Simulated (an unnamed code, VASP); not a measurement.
**WC: VASP beside the unnamed code**

```
W C
1.0
     2.84045    0.00000    0.00000
    -1.42022    2.51010    0.00000
     0.00000    0.00000    2.82761
W C
1 1
Cartesian
  0.0000 0.0000 0.0000
  1.4202 0.8367 1.4138
```

Change from the starting cell: strain -0.0200 x Voigt [1, 0, 0, 0, 0, 0], atoms carried along.

Alike in both runs: task single point; functional PBEsol; k mesh 24 × 24 × 22; occupations gaussian, width 0.15 eV; no spin polarisation.

|  | VASP | unnamed code |
| --- | --- | --- |
| version | VASP 6.6.1 | unnamed code |
| potentials or method | VASP PAW PBE potentials, release 64 (W_sv, C) | scalar-relativistic, plane waves, PAW |
| plane-wave cutoff (eV) | 520 | 420 |
| valence electrons in the cell | 18 | 18 |

```tsv
	VASP	unnamed code	unnamed code less VASP
gap on the k mesh at the Fermi level (eV)	none	none	-
pressure (GPa)	9.8	8.4	-1.41
traceless stress, the component that is largest in VASP (GPa)	7.88	7.96	+0.080
rms of the force components (eV/Å)	0.073	0.071	-0.0017
```

VASP's potentials were made for PBE, not for PBEsol. Atom by atom the forces differ by 0.002 eV/Å (rms over components). A gap of «none» marks a metal or a gap that the smearing closes. With one functional, cell and mesh, what is left measures potentials, basis and numerics.

Neither program's run includes spin-orbit coupling.

Cost of the runs:

|  | VASP | unnamed code |
| --- | --- | --- |
| wall time | not given | 38 s |
| run on | 1 core | 1 thread |
| processor | AMD EPYC 9R14 (Zen 4) | Arm Neoverse V2 |
| launch command | `mpirun -np 1 vasp_std > vasp.out` | `dft run input.yaml --threads 1 --pin off --max-ram 2560MiB --backend cpu --events-out ev --progress --plain --runs-dir out` |

Each time is that of a single run on a host shared with other jobs, which can slow it. A run may also have computed things that aren't shown. The unnamed code was a development build.
